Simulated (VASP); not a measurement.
Wanted: the native input for a VASP 6.6.1 run.

```
Task                   : relaxation of cell and atoms
Functional             : r2SCAN
Potentials or basis    : VASP PAW PBE potentials, release 64 (Ba_sv)
Cutoff                 : 600 eV
k mesh                 : 12 × 12 × 12
Occupations            : gaussian, width 0.1 eV
Spin                   : no spin polarisation
Dipole correction      : no
Further INCAR settings : ALGO = Normal; EDIFF = 1e-06; IBRION = 2; EDIFFG = -0.002; NSW = 100; ISIF = 3
```

Ba:

```
CELL_PARAMETERS angstrom
-2.51250 2.51250 2.51250
2.51250 -2.51250 2.51250
2.51250 2.51250 -2.51250
ATOMIC_POSITIONS crystal
Ba 0.00000 0.00000 0.00000
```

The input as run:

POSCAR

```
Ba
1.0
   -2.5125000000      2.5125000000      2.5125000000
    2.5125000000     -2.5125000000      2.5125000000
    2.5125000000      2.5125000000     -2.5125000000
Ba
1
Direct
    0.0000000000      0.0000000000      0.0000000000
```

INCAR.step1

```
SYSTEM = Ba
PREC = Accurate ; ENCUT = 600
ISMEAR = 0 ; SIGMA = 0.1
LREAL = .FALSE. ; LASPH = .TRUE.
NELM = 100 ; GGA = PE
ALGO = Normal ; EDIFF = 1E-4
LWAVE = .TRUE. ; LCHARG = .FALSE.
```

INCAR.step2

```
SYSTEM = Ba
PREC = Accurate ; ENCUT = 600
EDIFF = 1E-6 ; ISMEAR = 0
SIGMA = 0.1 ; LREAL = .FALSE.
LASPH = .TRUE. ; NELM = 100
ALGO = Normal ; ISIF = 3
LWAVE = .FALSE. ; LCHARG = .FALSE.
METAGGA = R2SCAN ; LMIXTAU = .TRUE.
IBRION = 2 ; NSW = 100
EDIFFG = -0.002 ; ISTART = 1
```

KPOINTS

```
Automatic mesh
0
G
  12 12 12
  0 0 0
```

Potentials or basis: VASP PAW PBE potentials, release 64 (Ba_sv).

Command:

```console
$ cat potpaw_PBE.64/Ba_sv/POTCAR > POTCAR
$ cp INCAR.step1 INCAR
$ mpirun -np 1 vasp_std > vasp.out
$ cp INCAR.step2 INCAR
$ mpirun -np 1 vasp_std > vasp.out
```

It gave:

| Quantity | Value |
| --- | --- |
| Relaxed volume | 65.49 Å³/atom |
| Relaxed cell | a = 4.398 Å, b = 4.398 Å, c = 4.398 Å, α = 109.47°, β = 109.47°, γ = 109.47° |
| Space group after relaxing (to 0.1 Å) | Im-3m (No. 229) |
| Energy gained by relaxing | 1.7 meV/atom |
| Ionic steps | 6 |
| Pressure after relaxing | 0.0 GPa |
| Band gap on the k mesh | zero (bands 5 and 6 overlap by 1.10 eV) |

Caveat: the PAW data sets were made with another functional, which shifts forces and pressure a little; spin-orbit coupling is left out, which moves the levels of the heavy elements.

Run time: 5.6 min on 1 thread of Intel(R) Xeon(R) 6975P-C (Granite Rapids), with other jobs on the host, peak memory 0.25 GiB.
